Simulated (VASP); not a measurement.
# ErC4 (P4/mmm) in VASP: single point with PBE

Aim: the single point of ErC4 with PBE.

Everything below comes from runs of VASP 6.6.1. Logs are shortened: lines on timing, memory, paths and dates and some standing lists are left out, and cuts for length are marked.

## 1. The cell of the first run

The structure is tetragonal, space group P4/mmm (No. 123). Conventional cell: a = 3.447 Å, b = 3.447 Å, c = 5.302 Å, α = 90.00°, β = 90.00°, γ = 90.00°. Within 3.2 Å of Er (site symmetry 4/mmm) lie 12 C at 2.44 to 2.79 Å. Within 1.7 Å of C (site symmetry 4mm) lie 2 C at 1.30 to 1.35 Å. C (site symmetry 4/mmm) has 2 C at 1.35 Å within 1.8 Å. C (site symmetry 4/mmm) has 2 C at 1.30 Å within 1.7 Å.

The cell was generated, and may not be a known phase.

## 2. Single point, PBE

File INCAR:

```
PREC = Accurate ; ENCUT = 800
EDIFF = 1E-6 ; ISMEAR = 0
SIGMA = 0.1 ; LREAL = False
LASPH = True ; NELM = 300
ALGO = All ; ISIF = 2
LWAVE = False ; LCHARG = False
GGA = PE ; NBANDS = 27
GGA_COMPAT = False ; LMAXMIX = 6
ISEARCH = 1 ; KPAR = 4
```

File KPOINTS:

```
regular mesh
0
Gamma
  6 6 4
```

File POSCAR:

```
ErC4
1.0
    3.4468862064      0.0000000000      0.0000000000
    0.0000000000      3.4468862064      0.0000000000
    0.0000000000      0.0000000000      5.3018975030
Er C
1 4
Direct
    0.5000000000      0.5000000000      0.5000000000
    0.0000000000      0.0000000000      0.2455748475
    0.0000000000      0.0000000000      0.7544251525
    0.0000000000      0.0000000000      0.5000000000
    0.0000000000      0.0000000000      0.0000000000
```

Potentials or basis: VASP PAW PBE potentials, release 64 (Er, C).

Launch:

```
> cat potpaw_PBE.64/Er/POTCAR potpaw_PBE.64/C/POTCAR > POTCAR
> mpirun -np 4 vasp_std > vasp.out
```

OUTCAR:

```text
PREC = Accurate
   ENCUT = 800
   EDIFF = 1E-6
   ISMEAR = 0
   LREAL = False
   LASPH = True
   NELM = 300
   ISIF = 2
   GGA = PE

 ion  position               nearest neighbor table
   1  0.500  0.500  0.500-   4 2.44   4 2.44   4 2.44   4 2.44   3 2.79   3 2.79   2 2.79   3 2.79
                             2 2.79   2 2.79   3 2.79   2 2.79
   2  0.000  0.000  0.246-   5 1.30   4 1.35   1 2.79   1 2.79   1 2.79   1 2.79
   3  0.000  0.000  0.754-   5 1.30   4 1.35   1 2.79   1 2.79   1 2.79   1 2.79
   4  0.000  0.000  0.500-   2 1.35   3 1.35   1 2.44   1 2.44   1 2.44   1 2.44
   5  0.000  0.000  0.000-   2 1.30   3 1.30

  LATTYP: Found a simple tetragonal cell.
 ALAT       =     3.4468862064
 C/A-ratio  =     1.5381701587

  Lattice vectors:

 A1 = (   3.4468862064,   0.0000000000,   0.0000000000)
 A2 = (   0.0000000000,   3.4468862064,   0.0000000000)
 A3 = (   0.0000000000,   0.0000000000,   5.3018975030)

Analysis of symmetry for initial positions (statically):
=====================================================================
 Subroutine PRICEL returns:
 Original cell was already a primitive cell.

 Routine SETGRP: Setting up the symmetry group for a
 simple tetragonal supercell.

 Subroutine GETGRP returns: Found 16 space group operations
 (whereof 16 operations were pure point group operations)
 out of a pool of 16 trial point group operations.

The static configuration has the point symmetry D_4h.

Analysis of symmetry for dynamics (positions and initial velocities):
=====================================================================
 Subroutine PRICEL returns:
 Original cell was already a primitive cell.

 Routine SETGRP: Setting up the symmetry group for a
 simple tetragonal supercell.

 Subroutine GETGRP returns: Found 16 space group operations
 (whereof 16 operations were pure point group operations)
 out of a pool of 16 trial point group operations.

The dynamic configuration has the point symmetry D_4h.

 Subroutine INISYM returns: Found 16 space group operations
 (whereof 16 operations are pure point group operations),
 and found     1 'primitive' translations

----------------------------------------------------------------------------------------

                                     Primitive cell

  volume of cell :      62.9920

  direct lattice vectors                    reciprocal lattice vectors
     3.446886206  0.000000000  0.000000000     0.290116917  0.000000000  0.000000000
     0.000000000  3.446886206  0.000000000     0.000000000  0.290116917  0.000000000
     0.000000000  0.000000000  5.301897503     0.000000000  0.000000000  0.188611719

  length of vectors
     3.446886206  3.446886206  5.301897503     0.290116917  0.290116917  0.188611719

  position of ions in fractional coordinates (direct lattice)
     0.500000000  0.500000000  0.500000000
     0.000000000  0.000000000  0.245574848
     0.000000000  0.000000000  0.754425152
     0.000000000  0.000000000  0.500000000
     0.000000000  0.000000000  0.000000000

  ion indices of the primitive-cell ions
   primitive index   ion index
                 1           1
                 2           2
                 3           3
                 4           4
                 5           5

----------------------------------------------------------------------------------------

 KPOINTS: regular mesh

Automatic generation of k-mesh.
 Grid dimensions read from file:
 generate k-points for:    6    6    4

 Generating k-lattice:

  Cartesian coordinates                     Fractional coordinates (reciprocal lattice)
     0.048352820  0.000000000  0.000000000     0.166666667  0.000000000  0.000000000
     0.000000000  0.048352820  0.000000000     0.000000000  0.166666667  0.000000000
     0.000000000  0.000000000  0.047152930     0.000000000  0.000000000  0.250000000

  Length of vectors
     0.048352820  0.048352820  0.047152930

  Shift w.r.t. Gamma in fractional coordinates (k-lattice)
     0.000000000  0.000000000  0.000000000

 Subroutine IBZKPT returns following result:
 ===========================================

 Found     30 irreducible k-points:

 Following reciprocal coordinates:
            Coordinates               Weight
  0.000000  0.000000  0.000000      1.000000
  0.166667  0.000000  0.000000      4.000000
  0.333333  0.000000  0.000000      4.000000
  0.500000  0.000000  0.000000      2.000000
  0.166667  0.166667  0.000000      4.000000
  0.333333  0.166667  0.000000      8.000000
[... 16 lines left out ...]
  0.333333  0.000000  0.500000      4.000000
  0.500000  0.000000  0.500000      2.000000
 [... further k-points ...]
   k-points           NKPTS =     30   k-points in BZ     NKDIM =     30   number of bands    NBANDS=     27
   number of dos      NEDOS =    301   number of ions     NIONS =      5
   total plane-waves  NPLWV =  51200
   dimension x,y,z NGX =    32 NGY =   32 NGZ =   50
   dimension x,y,z NGXF=    64 NGYF=   64 NGZF=  100
   ions per type =               1   4
   NGX,Y,Z   is equivalent  to a cutoff of  15.43, 15.43, 15.68 a.u.
   NGXF,Y,Z  is equivalent  to a cutoff of  30.87, 30.87, 31.36 a.u.
 SYSTEM =  unknown system
   PREC   = accura    normal or accurate (medium, high low for compatibility)
   ISTART =      0    job   : 0-new  1-cont  2-samecut
   ICHARG =      2    charge: 1-file 2-atom 10-const
   ISPIN  =      1    spin polarized calculation?
   LNONCOLLINEAR =      F non collinear calculations
   LSORBIT =      F    spin-orbit coupling
   LASPH  =      T    aspherical Exc in radial PAW
   ENCUT  =  800.0 eV  58.80 Ry    7.67 a.u.   7.95  7.95 12.23*2*pi/ulx,y,z
   NELM   =    300;   NELMIN=  2; NELMDL= -5     # of ELM steps
   EDIFF  = 0.1E-05   stopping-criterion for ELM
   LREAL  =      F    real-space projection
   EDIFFG = 0.1E-04   stopping-criterion for IOM
   NSW    =      0    number of steps for IOM
   IBRION =     -1    ionic relax: 0-MD 1-quasi-New 2-CG
   NFREE  =      0    steps in history (QN), initial steepest desc. (CG)
   ISIF   =      2    stress and relaxation
   ISYM   =      2    0-nonsym 1-usesym 2-fastsym
   POTIM  = 0.5000    time-step for ionic-motion
   TEBEG  =    0.0;   TEEND  =   0.0 temperature during run
   PSTRESS=    0.0 pullay stress
   NELECT =      38.0000    total number of electrons
   NUPDOWN=      -1.0000    fix difference up-down
   EMIN   =  10.00;   EMAX   =-10.00  energy-range for DOS
   EFERMI =   0.00;   METHOD = LEGACY
   ISMEAR =     0;   SIGMA  =   0.10  broadening in eV -4-tet -1-fermi 0-gaus
   EFERMI_NEDOS =   21; number of points for ismear=-14 and -15
   IALGO  =     58    algorithm
   IMIX   =      4    mixing-type and parameters
     AMIX     =   0.40;   BMIX     =  1.00
     AMIX_MAG =   1.60;   BMIX_MAG =  1.00
  volume/ion in A,a.u.               =      12.60        85.02
  Fermi-wavevector in a.u.,A,eV,Ry     =   1.383272  2.614005 26.033956  1.913442
  Thomas-Fermi vector in A             =   2.507886
   LORBIT       =      0    0 simple, 1 ext, 2 COOP (PROOUT), +10 PAW based schemes
   GGA     = PE    functional components
   LHFCALC =     F    Hartree Fock is set to
   AEXX    =    0.0000 exact exchange contribution
   IVDW    =     0    specifies the selected vdW correction
   LEPSILON=     F    determine dielectric tensor
   LRPA    =     F    only Hartree local field effects (RPA)
 non-spin polarized calculation
 Gauss-broadening in eV      SIGMA  =   0.10
  energy-cutoff  :      800.00
  volume of cell :       62.99
 maximum number of plane-waves:      3276
 NGX is ok and might be reduce to    32

 number of electron      37.9999993 magnetization

 Free energy of the ion-electron system (eV)
  ---------------------------------------------------
  ext. energy  EPLUGINS =         0.00000000
  ---------------------------------------------------
  free energy    TOTEN  =       -38.59948861 eV

  energy without entropy =      -38.49802576  energy(sigma->0) =      -38.54875718

 E-fermi :   4.4066     XC(G=0): -10.3413

 val. band max:        4.4046129731   @ k =   0.5000   0.5000   0.0000
 cond. band min:       4.4098794687   @ k =   0.3333   0.3333   0.0000
 fundamental gap:      0.0052664956
 Fermi energy:         4.4065735627

 k-point     1 :       0.0000    0.0000    0.0000
  band No.  band energies     occupation
      1     -43.8350      2.00000
      2     -18.3903      2.00000
      3     -18.2053      2.00000
      4     -18.2053      2.00000
      5     -13.7123      2.00000
      6     -10.5445      2.00000
[... 19 lines left out ...]
     26      10.1046      0.00000
     27      10.3079      0.00000

 k-point     2 :       0.1667    0.0000    0.0000
  band No.  band energies     occupation
      1     -43.8284      2.00000
      2     -18.4535      2.00000
      3     -18.3631      2.00000
      4     -18.1778      2.00000
      5     -13.4373      2.00000
      6     -10.4204      2.00000
[... 19 lines left out ...]
     26      10.2753      0.00000
     27      10.5122      0.00000

 k-point     3 :       0.3333    0.0000    0.0000
  band No.  band energies     occupation
      1     -43.8151      2.00000
      2     -18.8837      2.00000
      3     -18.3079      2.00000
      4     -18.1221      2.00000
      5     -12.9420      2.00000
      6     -10.3571      2.00000
[... 19 lines left out ...]
     26       9.7608      0.00000
     27      11.5049      0.00000

 k-point     4 :       0.5000    0.0000    0.0000
  band No.  band energies     occupation
      1     -43.8084      2.00000
      2     -19.0750      2.00000
      3     -18.2798      2.00000
      4     -18.0938      2.00000
      5     -12.7114      2.00000
      6     -10.3753      2.00000
[... 19 lines left out ...]
     26       9.6241      0.00000
     27      10.2740      0.00000
[... 516 lines left out ...]
      4     -18.1774      2.00000
      5     -12.8608      2.00000
      6     -12.3364      2.00000
[... 19 lines left out ...]
     26       8.3773      0.00000
     27       9.4510      0.00000

 k-point    23 :       0.3333    0.0000    0.5000
  band No.  band energies     occupation
      1     -43.8151      2.00000
      2     -18.8771      2.00000
      3     -18.3151      2.00000
      4     -18.1219      2.00000
      5     -12.2878      2.00000
      6     -12.2475      2.00000
[... 19 lines left out ...]
     26       9.6362      0.00000
     27      10.2032      0.00000

 k-point    24 :       0.5000    0.0000    0.5000
  band No.  band energies     occupation
      1     -43.8084      2.00000
      2     -19.0677      2.00000
      3     -18.2844      2.00000
      4     -18.0937      2.00000
      5     -12.2637      2.00000
      6     -11.9453      2.00000
[... 19 lines left out ...]
     26       9.5949      0.00000
     27      10.6472      0.00000

 [... further k-points ...]

------------------------ aborting loop because EDIFF is reached ----------------------------------------

  FORCE on cell =-STRESS in cart. coord.  units (eV):
  Direction    XX          YY          ZZ          XY          YZ          ZX
  --------------------------------------------------------------------------------------
  -------------------------------------------------------------------------------------
  Total        2.2830335      2.2830335     -2.9030251      0.0000000      0.0000000     -0.0000000
  in kB       58.0681045     58.0681045    -73.8373582      0.0000000      0.0000000     -0.0000000
  external PRESSURE =      14.0996169 kB  Pullay stress =       0.0000000 kB

 VOLUME and BASIS-vectors are now :
 -----------------------------------------------------------------------------
  energy-cutoff  :      800.00
  volume of cell :       62.99
      direct lattice vectors                 reciprocal lattice vectors
     3.446886206  0.000000000  0.000000000     0.290116917  0.000000000  0.000000000
     0.000000000  3.446886206  0.000000000     0.000000000  0.290116917  0.000000000
     0.000000000  0.000000000  5.301897503     0.000000000  0.000000000  0.188611719

 POSITION                                       TOTAL-FORCE (eV/Angst)
 -----------------------------------------------------------------------------------
      1.72344      1.72344      2.65095         0.000000      0.000000      0.000000
      0.00000      0.00000      1.30201         0.000000     -0.000000      0.627568
      0.00000      0.00000      3.99988         0.000000      0.000000     -0.627568
      0.00000      0.00000      2.65095         0.000000      0.000000      0.000000
      0.00000      0.00000      0.00000         0.000000      0.000000      0.000000
 -----------------------------------------------------------------------------------
    total drift:                                0.000000      0.000000     -0.000000

  FREE ENERGIE OF THE ION-ELECTRON SYSTEM (eV)
  ---------------------------------------------------
  free  energy   TOTEN  =       -38.5994886074 eV

  energy  without entropy=      -38.4980188236  energy(sigma->0) =      -38.54875372
```

It took 3 min on 4 MPI ranks of Intel Xeon Platinum 8259CL at 2.50GHz (Skylake/Cascade Lake), shared host; peak memory 0.36 GiB.

What came out:

```yaml
Free_energy: -38.5995 eV
Pressure: 1.4 GPa
Largest_force: 0.628 eV/Å
Band_gap_on_the_k_mesh: zero (bands 19 and 20 overlap by 0.15 eV)
```

Forces on the atoms (eV/Å):
```
Er   0.000  0.000  0.000
C    0.000  0.000  0.628
C    0.000  0.000 -0.628
C    0.000  0.000  0.000
C    0.000  0.000  0.000
```

Stress tensor (GPa, compression positive):
```
 5.81  0.00  0.00
 0.00  5.81  0.00
 0.00  0.00 -7.38
```

Levels at points of the mesh, in eV from the Fermi level:
```tsv
k point	band 17	band 18	band 19	band 20	band 21	band 22
(0.00, 0.00, 0.00)	-0.15	-0.13	-0.06	-0.06	0.40	0.40
(0.50, 0.00, 0.00)	-0.13	-0.09	-0.07	-0.05	0.22	3.04
(0.50, 0.50, 0.00)	-0.11	-0.10	-0.07	0.00	0.00	1.93
(0.00, 0.00, 0.50)	-0.15	-0.14	0.08	0.08	2.01	2.97
(0.50, 0.00, 0.50)	-0.13	-0.09	-0.05	0.60	2.66	3.25
(0.50, 0.50, 0.50)	-0.11	-0.11	-0.07	1.62	1.62	3.01
```

Caveat: the stress differs along the axes, from -7 to 6 GPa; spin-orbit coupling is left out, which moves the levels of the heavy elements; semilocal functionals describe open f shells poorly, which spoils levels, moments and volumes.
